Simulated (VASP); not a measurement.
Here is a VASP 6.6.1 calculation.

File INCAR:

```
ALGO = Normal ; EDIFF = 1E-6
ENCUT = 600 ; GGA = PE
GGA_COMPAT = F ; ISIF = 2
ISMEAR = 0 ; LASPH = T
LCHARG = F ; LMAXMIX = 6
LREAL = F ; LWAVE = F
NBANDS = 19 ; NELM = 200
PREC = Accurate ; SIGMA = 0.2
```

Contents of KPOINTS:

```
k-points
0
Gamma
  5 5 5
```

Contents of POSCAR:

```
Ho2O
1.0
    4.2650563113      0.0000000000      0.0000000000
    0.0000000000      4.2650563113      0.0000000000
    0.0000000000      0.0000000000      2.9887043249
Ho O
2 1
Direct
    0.5000000000      0.0000000000      0.5000000000
    0.0000000000      0.5000000000      0.5000000000
    0.0000000000      0.0000000000      0.0000000000
```

Potentials or basis: VASP PAW PBE potentials, release 64 (Ho_3, O), 4f in core.

Launch:

```console
$ cat potpaw_PBE.64/Ho_3/POTCAR potpaw_PBE.64/O/POTCAR > POTCAR
$ mpirun -np 1 vasp_std > vasp.out
```

Task: Predict the band gap on the k mesh.

Result: Zero (bands 12 and 13 overlap by 2.09 eV).

Task: What does it give for the pressure?

Result: 0.4 GPa.

Caveat: the k points lie up to 0.42 Å⁻¹ apart, too coarse for converged energies and pressures of a metal; spin-orbit coupling is left out, which moves the levels of the heavy elements; the 4f electrons are frozen in the core, so they carry no moment and show no levels; the run has no spin polarisation. With open d or f shells a metallic result of PBE can be an artefact of self-interaction; +U or a hybrid may open a gap.

Cost: the PBE single point behind this (3 atoms in its input) took 34 s of wall time on one MPI rank of Intel Xeon 8259CL. The host was shared with other jobs.
